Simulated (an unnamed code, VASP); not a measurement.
**AlN: VASP beside the unnamed code**

```xyz
4
Lattice="3.2757 0.0000 0.0000 -1.6378 2.8368 0.0000 0.0000 0.0000 4.1007" Properties=species:S:1:pos:R:3 pbc="T T T"
Al    0.0000    1.8912    3.0755
Al    1.6378    0.9456    1.0252
N     0.0000    1.8912    1.0252
N     1.6378    0.9456    3.0755
```

Alike in both runs: functional LDA; k mesh 6 × 6 × 4; occupations gaussian, width 0.02 eV; no spin polarisation.

The unnamed code relaxed the structure, and its values are those at the end. VASP's run is a single point on that final structure, the one shown.

|  | VASP | unnamed code |
| --- | --- | --- |
| version | VASP 6.6.1 | unnamed code |
| potentials or method | VASP PAW LDA potentials, release 64 (Al, N), cutoff 600 eV | scalar-relativistic, plane waves, PAW |
| valence electrons in the cell | 16 | 16 |

```csv
,VASP,unnamed code,unnamed code less VASP
gap on the k mesh at the Fermi level (eV),3.63,3.62,-0.010
least direct gap on the mesh (eV),3.63,3.62,-0.010
pressure (GPa),0.6,0.0,-0.58
```

LDA's correlation is that of Perdew and Zunger in VASP and of Perdew and Wang (1992) in the unnamed code.

Cost of the runs:

- unnamed code: 0.88 s of wall time on 4 threads of an AMD EPYC 9R45 (Zen 5), started by `dft run input.yaml --threads 4 --pin off --max-ram 10240MiB --backend cpu --events-out ev --progress --plain --runs-dir out`.

Each time is that of a single run on a shared host, so it is rough. The unnamed code's time covers its whole relaxation, of 6 steps. The unnamed code was a development build. These times show the scale of the cost.
